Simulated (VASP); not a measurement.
Here is a VASP 6.6.1 calculation.

The input POSCAR:

```
KCl
1.0
    5.3438034984      0.0000000000      0.0000000000
   -2.6719017492      4.6278695824      0.0000000000
    0.0000000000      0.0000000000      6.2391671764
K Cl
2 2
Direct
    0.3333333333      0.6666666667     -0.0625000000
    0.6666666667      0.3333333333      0.4375000000
    0.3333333333      0.6666666667      0.4375000000
    0.6666666667      0.3333333333      0.9375000000
```

INCAR.step1

```
PREC = Accurate
ENCUT = 520
EDIFF = 1E-5
ISMEAR = 0
SIGMA = 0.01
LREAL = False
LASPH = True
NELM = 80
ALGO = Normal
ISIF = 2
LWAVE = True
LCHARG = False
NBANDS = 24
GGA = PE
KPAR = 2
```

File INCAR.step2:

```
PREC = Accurate
ENCUT = 520
EDIFF = 1E-6
ISMEAR = 0
SIGMA = 0.01
LREAL = False
LASPH = True
NELM = 80
ALGO = Normal
ISIF = 2
LWAVE = False
LCHARG = False
GGA = PE
LHFCALC = True
HFSCREEN = 0.2079
PRECFOCK = Normal
NBANDS = 24
ISTART = 1
KPAR = 2
```

Contents of KPOINTS:

```
regular mesh
0
Gamma
  6 6 2
```

Potentials or basis: VASP PAW PBE potentials, release 64 (K_sv, Cl).

Command:

```console
$ cat potpaw_PBE.64/K_sv/POTCAR potpaw_PBE.64/Cl/POTCAR > POTCAR
$ cp INCAR.step1 INCAR
$ mpirun -np 2 vasp_std > vasp.out
$ cp INCAR.step2 INCAR
$ mpirun -np 2 vasp_std > vasp.out
```

(1) Predict the band gap on the k mesh.

(2) Predict the pressure.

Results:

(1) 6.01 eV.

(2) 0.3 GPa.

Caveat: the k points lie up to 0.50 Å⁻¹ apart; the structure was generated, so it needn't be the stable form of KCl; the PAW data sets were made with another functional, which shifts forces and pressure a little.

Timing: the HSE06 single point behind this (4 atoms in its input) took 39 min of wall time on 2 MPI ranks of Intel Xeon Platinum 8259CL (Skylake/Cascade Lake). The host was shared with other jobs, which can slow a run.
